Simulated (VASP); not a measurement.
# Sn32O64F (a cell with a defect) in VASP: notebook

Runs on Sn32O64F (a cell with a defect). Level: PBE. Tasks: single point.

All numbers are computed with VASP 6.6.1; they aren't measurements. Logs are shortened: lines on timing, memory, paths and dates and some standing lists are left out, and cuts for length are marked.

## Step 1: The cell of the first run

The cell holds a defect, 97 atoms: a = 11.626 Å, b = 11.626 Å, c = 13.654 Å, α = 54.04°, β = 54.04°, γ = 71.92°.

## Step 2: Single point, PBE, collinear spin

INCAR

```
PREC = Accurate ; ENCUT = 520
EDIFF = 1E-6 ; ISMEAR = -1
SIGMA = 0.01 ; LREAL = Auto
LASPH = T ; NELM = 150
ALGO = Normal ; ISIF = 2
LWAVE = F ; LCHARG = F
ISPIN = 2 ; MAGMOM = 0 0 0 0 0 0 0 0 0 0 0 0 0 0 0 0 0 0 0 0 0 0 0 0 0 0 0 0 0 0 0 0 0.02 0 0 0 0 0 0 0 0 0 0 0.38 0 0 0 0.07 0 0 0 0 0 0 0 0 0 0 0 0 0 0 0 0 0.01 0 0 0 0 0 0 0 0 0 0 0.03 0 0 0 0.3 0 0 0 0 0 0 0 0 0 0 0 0 0 0 0 0 0.25
LORBIT = 11 ; NUPDOWN = 1.0
GGA = PE ; NBANDS = 478
LUSENCCL = F
```

KPOINTS

```
regular mesh
0
Gamma
  1 1 1
```

POSCAR

```
Sn32O64F
1.0
    0.0000000000      9.6549200600      6.4759066800
    9.6549200600      0.0000000000      6.4759066800
    9.6549200600      9.6549200600      0.0000000000
Sn O F
32 64 1
Direct
    0.1249599908      0.1265002418      0.1234909529
    0.3742933117      0.3760464075      0.3755323684
   -0.0010987590     -0.0001591344      0.0003091097
    0.2536102241      0.2494121573      0.2480125723
    0.1243407184      0.1259921045      0.6241187152
    0.3752051561      0.3758459693      0.8757745439
   -0.0004579262      0.0021966789      0.4981531914
    0.2457222435      0.2515594746      0.7493555967
    0.1273300414      0.6271794415      0.1232586725
    0.3754130192      0.8741911520      0.3761294021
   -0.0003204460      0.5018267463     -0.0011365314
    0.2499062724      0.7512792481      0.2500680381
    0.1239498170      0.6269728322      0.6246445737
    0.3742807958      0.8769021505      0.8750757939
    0.0002176991      0.5009578367      0.4999913104
    0.2500992491      0.7505119889      0.7498603508
    0.6251364662      0.1250639675      0.1252602180
    0.8812299995      0.3795631841      0.3676132767
    0.4986628746      0.0026119523      0.0009101897
    0.7492654625      0.2514429047      0.2500941324
    0.6211743525      0.1258411990      0.6233998051
    0.8743871914      0.3765914592      0.8756657241
    0.4990989211      0.0010054133      0.4996907053
    0.7512082545      0.2500090762      0.7526592980
    0.6241316879      0.6270804435      0.1235524933
    0.8746737502      0.8759081467      0.3746563245
    0.5000561262      0.5017879893     -0.0007766946
    0.7494183003      0.7493431055      0.2503148865
    0.6238360393      0.6260514900      0.6237865123
    0.8746502869      0.8759328454      0.8743456546
    0.4982360525      0.4975482166      0.5010041215
    0.7492863913      0.7515727903      0.7487582233
    0.0339800242      0.2232336885      0.3646347729
    0.2795532941      0.4722725490      0.1233432577
    0.2222970767      0.0280422317      0.3750009810
    0.4733186969      0.2795429858      0.1238492718
   -0.0005999803      0.0010754349      0.1530661831
    0.2495220133      0.2514592639      0.4021431440
    0.0001492012      0.0007067407      0.3454522103
    0.2483569782      0.2516256744      0.0961377436
    0.0264189635      0.2219955180      0.8774743827
    0.2755887803      0.4730580486      0.6259476329
    0.2197076935      0.0292247078      0.8745367885
    0.4610690520      0.2775354765      0.6063798689
   -0.0002706559      0.0015231446      0.6519944362
    0.2546420297      0.2491692760      0.9006699698
   -0.0012778309      0.0005009513      0.8464137771
    0.2445851396      0.2524725172      0.5960090807
    0.0281775801      0.7224919771      0.3746007936
    0.2777392663      0.9727735036      0.1252104190
    0.2215249904      0.5302375412      0.3743073898
    0.4713444378      0.7813161394      0.1222906171
    0.0016638462      0.5043578064      0.1497701368
    0.2498016377      0.7509424002      0.4033654481
    0.0037633808      0.5019244189      0.3438012784
    0.2503102519      0.7522448065      0.0958508741
    0.0283210952      0.7231500486      0.8737216919
    0.2776691501      0.9723843791      0.6248464529
    0.2204584763      0.5291275260      0.8763213970
    0.4712444615      0.7800677331      0.6241535257
   -0.0028194565      0.5035621572      0.6538686585
    0.2504951136      0.7515993144      0.9026640975
   -0.0008162491      0.5015909143      0.8465808902
    0.2490428478      0.7509395979      0.5969186878
    0.5281115509      0.2226674890      0.3753058721
    0.7779899377      0.4726249029      0.1261209142
    0.7212528021      0.0301933259      0.3761585627
    0.9708526679      0.2798472573      0.1254499358
    0.5015856650     -0.0034940218      0.1560951817
    0.7491141205      0.2535774439      0.4055209185
    0.5001601147      0.0006656631      0.3467248879
    0.7493121846      0.2509262870      0.0974092744
    0.5270671421      0.2213597948      0.8952992695
    0.7772937753      0.4704076508      0.6223036233
    0.7202573602      0.0296927611      0.8742529936
    0.9738599715      0.2810212987      0.6318847580
    0.4996921027     -0.0028748756      0.6542056956
    0.7523168677      0.2499753704      0.9045625161
    0.4980660725      0.0059938471      0.8443729037
    0.8200684902      0.2244447083      0.5788759770
    0.5284888853      0.7196561853      0.3759319640
    0.7779806442      0.9712510171      0.1257657303
    0.7217623184      0.5266017176      0.3776028689
    0.9711683210      0.7785018889      0.1252833259
    0.4997912991      0.5005304041      0.1532226006
    0.7495196426      0.7512030330      0.4028081789
    0.4984142516      0.5051661459      0.3436322853
    0.7497912235      0.7506399100      0.0960588663
    0.5280464780      0.7234971900      0.8755115956
    0.7761748591      0.9728349027      0.6227137817
    0.7210649198      0.5299824470      0.8749116293
    0.9706154650      0.7808796631      0.6243676011
    0.4899405665      0.5079646411      0.6542950079
    0.7501071528      0.7514175727      0.9022540166
    0.5002108895      0.5032458188      0.8448947064
    0.7502369130      0.7489608796      0.5961190298
    0.6187361680      0.2891541538      0.6527347425
```

Potentials or basis: VASP PAW PBE potentials, release 64 (Sn_d, O, F).

Started as:

```sh
$ cat potpaw_PBE.64/Sn_d/POTCAR potpaw_PBE.64/O/POTCAR potpaw_PBE.64/F/POTCAR > POTCAR
$ mpirun -np 1 vasp_gam > vasp.out
```

OUTCAR:

```text
PREC = Accurate
   ENCUT = 520
   EDIFF = 1E-6
   ISMEAR = -1
   LREAL = Auto
   LASPH = T
   NELM = 150
   ISIF = 2
   ISPIN = 2
   LORBIT = 11
   NUPDOWN = 1.0
   GGA = PE

 ion  position               nearest neighbor table
   1  0.125  0.127  0.123-  40 2.08  37 2.09  39 2.09  50 2.09  68 2.10  46 2.10   6 3.24  26 3.24

   2  0.374  0.376  0.376-  48 2.08  87 2.09  85 2.09  51 2.10  65 2.10  38 2.10   5 3.24  25 3.24
                            31 3.74   8 3.75
   3  0.999  1.000  0.000-  43 2.08  82 2.08  84 2.09  41 2.09  37 2.10  47 2.10   8 3.23  28 3.24
[... 27 lines left out ...]
  17  0.625  0.125  0.125-  78 2.08  71 2.09  69 2.09  36 2.09  72 2.09  82 2.09  10 3.24  22 3.24
                             4 3.74  24 3.75
  18  0.881  0.380  0.368-  53 2.05  55 2.08  70 2.08  80 2.09  83 2.09  33 2.11   9 3.20  21 3.33
                            11 3.73  28 3.76
  19  0.499  0.003  0.001-  73 2.08  50 2.08  52 2.09  75 2.09  69 2.10  79 2.12  24 3.24  12 3.24
                             6 3.76
  20  0.749  0.251  0.250-  65 2.08  66 2.08  67 2.08  72 2.09  68 2.09  70 2.14  23 3.24  11 3.24
                            21 3.74
  21  0.621  0.126  0.623-  70 2.06  77 2.07  79 2.08  90 2.10  97 2.15  44 2.15  80 2.49  14 3.21
                            18 3.33  23 3.73  31 3.74  20 3.74
  22  0.874  0.377  0.876-  78 2.07  63 2.08  61 2.09  72 2.09  41 2.09  91 2.09  13 3.24  17 3.24
                             8 3.75  24 3.75
  23  0.499  0.001  0.500-  60 2.08  71 2.08  58 2.09  77 2.09  65 2.09  67 2.09  16 3.23  20 3.24
                            21 3.73
  24  0.751  0.250  0.753-  74 2.08  75 2.08  78 2.08  76 2.10  73 2.12  80 2.19  97 2.40  19 3.24
                            15 3.24  17 3.75  22 3.75   5 3.76
  25  0.624  0.627  0.124-  87 2.07  85 2.09  94 2.09  88 2.09  52 2.10  66 2.11  30 3.23   2 3.24

  26  0.875  0.876  0.375-  39 2.08  37 2.09  96 2.09  86 2.09  49 2.10  67 2.10  29 3.24   1 3.24

  27  0.500  0.502  0.999-  34 2.08  91 2.08  89 2.09  85 2.09  36 2.09  95 2.10   4 3.23  32 3.23
[... 74 lines left out ...]
  96  0.750  0.749  0.596-  26 2.09  29 2.09  32 2.10
  97  0.619  0.289  0.653-  21 2.15  24 2.40  31 2.74

  LATTYP: Found a body centered tetragonal cell.
 ALAT       =    13.6541188925
 C/A-ratio  =     0.9485645659

  Lattice vectors:

 A1 = (   0.0000000000,  -9.6549200600,  -6.4759066800)
 A2 = (   0.0000000000,   9.6549200600,  -6.4759066800)
 A3 = (   9.6549200600,   0.0000000000,   6.4759066800)

Analysis of symmetry for initial positions (statically):
=====================================================================
 Subroutine PRICEL returns:
 Original cell was already a primitive cell.

 Routine SETGRP: Setting up the symmetry group for a
 body centered tetragonal supercell.

 Subroutine GETGRP returns: Found  1 space group operations
 (whereof  1 operations were pure point group operations)
 out of a pool of 16 trial point group operations.

The static configuration has the point symmetry C_1 .

Analysis of symmetry for dynamics (positions and initial velocities):
=====================================================================
 Subroutine PRICEL returns:
 Original cell was already a primitive cell.

 Routine SETGRP: Setting up the symmetry group for a
 body centered tetragonal supercell.

 Subroutine GETGRP returns: Found  1 space group operations
 (whereof  1 operations were pure point group operations)
[... 276 lines left out ...]
     AMIX_MAG =   1.60;   BMIX_MAG =  1.00
  volume/ion in A,a.u.               =      12.45        83.99
  Fermi-wavevector in a.u.,A,eV,Ry     =   1.450061  2.740217 28.608643  2.102676
  Thomas-Fermi vector in A             =   2.567716
   LORBIT       =     11    0 simple, 1 ext, 2 COOP (PROOUT), +10 PAW based schemes
   GGA     = PE    functional components
   LHFCALC =     F    Hartree Fock is set to
   AEXX    =    0.0000 exact exchange contribution
   IVDW    =     0    specifies the selected vdW correction
   LEPSILON=     F    determine dielectric tensor
[... 13 lines left out ...]
  ---------------------------------------------------
  free energy    TOTEN  =      -596.36367064 eV

  energy without entropy =     -596.36367064  energy(sigma->0) =     -596.36367064

 E-fermi :   5.8765     XC(G=0): -11.0183

 val. band max:        5.5811467368   @ k =   0.0000   0.0000   0.0000
 cond. band min:       6.2708447769   @ k =   0.0000   0.0000   0.0000
 fundamental gap:      0.6896980401
 Fermi energy:         5.8765467698

 spin component 1

 k-point     1 :       0.0000    0.0000    0.0000
  band No.  band energies     occupation
      1     -17.3246      1.00000
      2     -15.4683      1.00000
      3     -15.4291      1.00000
      4     -15.4060      1.00000
      5     -15.3935      1.00000
      6     -15.3910      1.00000
[... 423 lines left out ...]
    430       9.6060      0.00000
    431       9.6260      0.00000
 Fermi energy:         5.8765467698

 spin component 2

 k-point     1 :       0.0000    0.0000    0.0000
  band No.  band energies     occupation
      1     -16.9510      1.00000
      2     -15.4676      1.00000
      3     -15.4227      1.00000
      4     -15.4056      1.00000
      5     -15.3917      1.00000
      6     -15.3902      1.00000
[... 423 lines left out ...]
    430       9.6097      0.00000
    431       9.6296      0.00000
 [bands above 431 left out]

------------------------ aborting loop because EDIFF is reached ----------------------------------------

  FORCE on cell =-STRESS in cart. coord.  units (eV):
  Direction    XX          YY          ZZ          XY          YZ          ZX
  --------------------------------------------------------------------------------------
  -------------------------------------------------------------------------------------
  Total        6.4934278      8.3099979      8.2539933      1.7006958      2.4859676     -1.1277498
  in kB        8.6170112     11.0276648     10.9533446      2.2568842      3.2989681     -1.4965643
  external PRESSURE =      10.1993402 kB  Pullay stress =       0.0000000 kB

 VOLUME and BASIS-vectors are now :
 -----------------------------------------------------------------------------
  energy-cutoff  :      520.00
  volume of cell :     1207.34
      direct lattice vectors                 reciprocal lattice vectors
     0.000000000  9.654920060  6.475906680    -0.051787068  0.051787068  0.077209266
     9.654920060  0.000000000  6.475906680     0.051787068 -0.051787068  0.077209266
     9.654920060  9.654920060  0.000000000     0.051787068  0.051787068 -0.077209266

 POSITION                                       TOTAL-FORCE (eV/Angst)
 -----------------------------------------------------------------------------------
      2.41365      2.39877      1.62843         0.009791     -0.000845     -0.005000
      7.25643      7.23951      4.85913         0.008076     -0.001061      0.002544
      9.65637      9.64730     12.94367        -0.002239     -0.000266      0.000012
      4.80260      4.84313      3.25753         0.003007      0.002352      0.002375
      7.24226      7.22632      1.62113         0.002889     -0.001215     -0.006094
     12.08430     12.07811      4.86374         0.009214     -0.002736      0.009503
[... 89 lines left out ...]
     12.98664     12.99896      9.70866         0.015787      0.013291     -0.003680
      9.09386     12.27595      5.87941         0.049646      0.015498      0.030039
 -----------------------------------------------------------------------------------
    total drift:                                0.024183     -0.014833      0.043667

  FREE ENERGIE OF THE ION-ELECTRON SYSTEM (eV)
  ---------------------------------------------------
  free  energy   TOTEN  =      -596.3636706385 eV

  energy  without entropy=     -596.3636706385  energy(sigma->0) =     -596.36367064

 total charge

# of ion       s       p       d       tot
------------------------------------------
    1        0.876   1.022  10.327  12.225
    2        0.875   1.020  10.326  12.222
    3        0.876   1.028  10.332  12.236
    4        0.877   1.037  10.337  12.251
    5        0.876   1.036  10.337  12.249
    6        0.878   1.024  10.326  12.229
[... 89 lines left out ...]
   96        1.558   3.486   0.000   5.044
   97        1.760   4.308   0.000   6.068
--------------------------------------------------
tot        129.587 260.035 330.556 720.177

 magnetization (x)

# of ion       s       p       d       tot
------------------------------------------
    1       -0.000  -0.000  -0.000  -0.000
    2       -0.000  -0.000  -0.000  -0.000
    3       -0.000  -0.000  -0.000  -0.000
    4       -0.000   0.000   0.001   0.001
    5        0.000  -0.000   0.000  -0.000
    6        0.000  -0.000   0.000   0.000
[... 89 lines left out ...]
   96       -0.000  -0.000   0.000  -0.000
   97        0.002   0.211   0.000   0.213
--------------------------------------------------
tot          0.001   0.873  -0.002   0.872
```

Wall time 6 min (1 × NVIDIA H100 80GB with 1 thread of AMD EPYC 7R13 (Zen 3), shared host); peak memory 2.5 GiB.

Results:

```
Free energy                                           : -596.3637 eV
Pressure                                              : 1.0 GPa
Largest force                                         : 0.060 eV/Å
Net moment                                            : 1.00 μB per cell
Site moments                                          : Sn -0.00, +0.00, -0.01 (each value once); O +0.06, +0.00, -0.00, +0.01, +0.03, +0.02, +0.54 (each value once); F +0.21 μB
Valence electrons inside the program's atomic spheres : Sn 12.22, 12.24, 12.25, 12.23, 12.21, 12.26, 12.17, 12.19 (each value once); O 5.04, 5.05, 5.03, 4.91 (each value once); F 6.07
```

Forces on the atoms (eV/Å):
```
Sn   0.010 -0.001 -0.005
Sn   0.008 -0.001  0.003
Sn  -0.002  0.000  0.000
Sn   0.003  0.002  0.002
Sn   0.003 -0.001 -0.006
Sn   0.009 -0.003  0.010
Sn  -0.002 -0.001 -0.003
Sn   0.006 -0.004 -0.004
Sn  -0.003 -0.004 -0.003
Sn  -0.013  0.003  0.003
Sn  -0.003  0.006  0.000
Sn  -0.004  0.005  0.000
Sn   0.006 -0.007  0.000
Sn   0.001 -0.012 -0.007
Sn  -0.003  0.000  0.002
Sn  -0.001  0.004  0.002
Sn   0.000  0.003  0.002
Sn  -0.002 -0.013 -0.011
Sn  -0.004  0.009 -0.016
Sn   0.004  0.005  0.001
Sn  -0.034 -0.012 -0.009
Sn   0.006 -0.007  0.005
Sn  -0.008  0.001  0.000
Sn   0.000 -0.006  0.005
Sn   0.011 -0.003 -0.003
Sn   0.003 -0.006  0.006
Sn  -0.007  0.006 -0.003
Sn   0.002 -0.003 -0.002
Sn   0.003  0.001 -0.002
Sn   0.005 -0.002  0.005
Sn   0.001  0.008  0.008
Sn  -0.008  0.004 -0.009
O    0.010 -0.020 -0.003
O    0.016 -0.012 -0.004
O   -0.014  0.013 -0.002
O   -0.015  0.012  0.002
O   -0.014 -0.012 -0.001
O   -0.014 -0.014  0.001
O    0.012  0.010 -0.001
O    0.013  0.009 -0.003
O    0.016 -0.012 -0.001
O    0.007 -0.005 -0.001
O   -0.016  0.014  0.005
O   -0.031  0.027  0.005
O   -0.017 -0.014 -0.002
O   -0.020 -0.015  0.000
O    0.012  0.012  0.003
O    0.015  0.013  0.004
O    0.015 -0.016 -0.002
O    0.012 -0.016 -0.001
O   -0.018  0.010  0.002
O   -0.015  0.012  0.000
O   -0.019 -0.021  0.007
O   -0.013 -0.013  0.000
O    0.017  0.014 -0.002
O    0.018  0.015  0.004
O    0.014 -0.011  0.000
O    0.017 -0.018 -0.003
O   -0.019  0.014 -0.001
O   -0.015  0.015 -0.003
O   -0.011 -0.014  0.001
O   -0.013 -0.015  0.004
O    0.010  0.011  0.001
O    0.015  0.011 -0.005
O    0.014 -0.012  0.000
O    0.013 -0.012  0.001
O   -0.009  0.015  0.000
O   -0.011  0.015 -0.002
O   -0.014 -0.013  0.003
O   -0.011 -0.011  0.007
O    0.013  0.014  0.001
O    0.014  0.013  0.000
O    0.007 -0.011  0.008
O    0.017 -0.022  0.004
O   -0.019  0.005 -0.003
O   -0.016  0.017 -0.004
O   -0.013 -0.009 -0.002
O   -0.014 -0.013 -0.003
O    0.027  0.021  0.012
O    0.003  0.043 -0.026
O    0.015 -0.017  0.001
O    0.013 -0.013 -0.001
O   -0.017  0.015  0.000
O   -0.016  0.016 -0.002
O   -0.014 -0.011 -0.001
O   -0.013 -0.013  0.001
O    0.016  0.015 -0.002
O    0.011  0.012 -0.001
O    0.016 -0.015  0.001
O    0.025 -0.015  0.009
O   -0.018  0.013  0.003
O   -0.010  0.012 -0.003
O   -0.011 -0.020 -0.005
O   -0.014 -0.015  0.002
O    0.010  0.011 -0.003
O    0.016  0.013 -0.004
F    0.050  0.015  0.030
```

Caveat: the k points lie up to 0.67 Å⁻¹ apart; spin-orbit coupling is left out, which moves the levels of the heavy elements; the total moment is fixed, so each spin has its own Fermi level and the state may be an excited one.

(Continued in part 2 of 2.)
